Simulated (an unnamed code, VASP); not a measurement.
CdRuC6N6: VASP beside the unnamed code

```
Cd Ru C N
1.0
     0.00000    5.15600    5.15600
     5.15600    0.00000    5.15600
     5.15600    5.15600    0.00000
Cd Ru C N
1 1 6 6
Direct
  0.00000 0.00000 0.00000
  0.50000 0.50000 0.50000
  0.80595 0.19405 0.19405
  0.19405 0.80595 0.19405
  0.19405 0.19405 0.80595
  0.19405 0.80595 0.80595
  0.80595 0.19405 0.80595
  0.80595 0.80595 0.19405
  0.69249 0.30751 0.30751
  0.30751 0.69249 0.30751
  0.30751 0.30751 0.69249
  0.30751 0.69249 0.69249
  0.69249 0.30751 0.69249
  0.69249 0.69249 0.30751
```

Alike in both runs: task single point; functional PBE; k mesh 4 × 4 × 4; occupations gaussian, width 0.1 eV; collinear spin.

```csv
,VASP,unnamed code
version,VASP 6.6.1,unnamed code
potentials or method,"VASP PAW PBE potentials, release 64 (Cd, Ru_pv, C, N)","scalar-relativistic, plane waves, PAW"
plane-wave cutoff (eV),520,420
valence electrons in the cell,80,90
```

```tsv
	VASP	unnamed code	unnamed code less VASP
gap on the k mesh at the Fermi level (eV)	none	none	-
pressure (GPa)	9.2	8.4	-0.75
rms of the force components (eV/Å)	1.535	1.624	+0.0882
net moment per atom (μB)	0.14	0.14	0.000
size of the moment on the site where the two differ most (μB)	0.18	0.08	-0.099
```

Site moments also hang on the region over which each program counts them. Atom by atom the forces differ by 0.154 eV/Å (rms over components). A gap of «none» marks a metal or a gap that the smearing closes. With one functional, cell and mesh, what is left measures potentials, basis and numerics. VASP's potentials hold 80 valence electrons a cell and the unnamed code's 90, so a difference there can come from the potentials and not from the codes.

Noted on VASP's run: the standard files for N, O and F lose accuracy on very short bonds.

Cost of the runs:

- unnamed code: 19 s of wall time on 1 thread of an Intel Xeon 6975P-C (Granite Rapids), started by `dft run input.yaml --threads 1 --pin off --max-ram 2560MiB --backend cpu --events-out ev --progress --plain --runs-dir out`.

Each run was timed once on a shared host, so it is rough. A time includes anything else that the run computed. The unnamed code was a development build.
